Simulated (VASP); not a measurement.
Crystal: TaAs.

```
Ta As
1.0
    -1.72181    1.72181    5.86794
     1.72181   -1.72181    5.86794
     1.72181    1.72181   -5.86794
Ta As
2 2
Direct
  0.49997 0.49997 0.00000
  0.24997 0.74997 0.50000
  0.08263 0.08263 0.00000
  0.83263 0.33263 0.50000
```

Base run:

```yaml
Program: VASP 6.6.1
Functional: PBEsol
Potentials_or_basis: VASP PAW PBE potentials, release 64 (Ta_pv, As)
Cutoff: 520 eV
k_mesh: 11 × 11 × 11
Occupations: fermi-dirac, width 0.05 eV
Spin: no spin polarisation
Hubbard_terms: Ta d U = 4.0 eV
```

Its results: band gap on the k mesh zero (band 16 reaches 7.27 eV, above the bottom of band 17 at 7.25 eV); pressure 3.2 GPa; largest force 0.024 eV/Å.

Task: The run is repeated on the same cell with these changes: hubbard terms from Ta d U = 4.0 eV to Ta d U = 1.0 eV. What comes out?

Result: Band gap on the k mesh zero (filled and empty bands touch); pressure -1.7 GPa; largest force 0.024 eV/Å.

Caveats: the PAW data sets were made with another functional, which shifts forces and pressure a little; spin-orbit coupling is left out, which moves the levels of the heavy elements; U without spin polarisation on a metal has little footing; the U is typed as a test and isn't derived for this compound.

Time and hardware: of two timed runs behind this (PBEsol+U single point; inputs of 4 atoms), the shorter needed 3.7 min of wall time and the longer 3.9 min, on one MPI rank of Intel Xeon 6975P-C (Granite Rapids) or Intel Xeon Platinum 8559C (Emerald Rapids). Launch command: `mpirun -np 1 vasp_std > vasp.out`. The hosts were shared, so the times are rough.
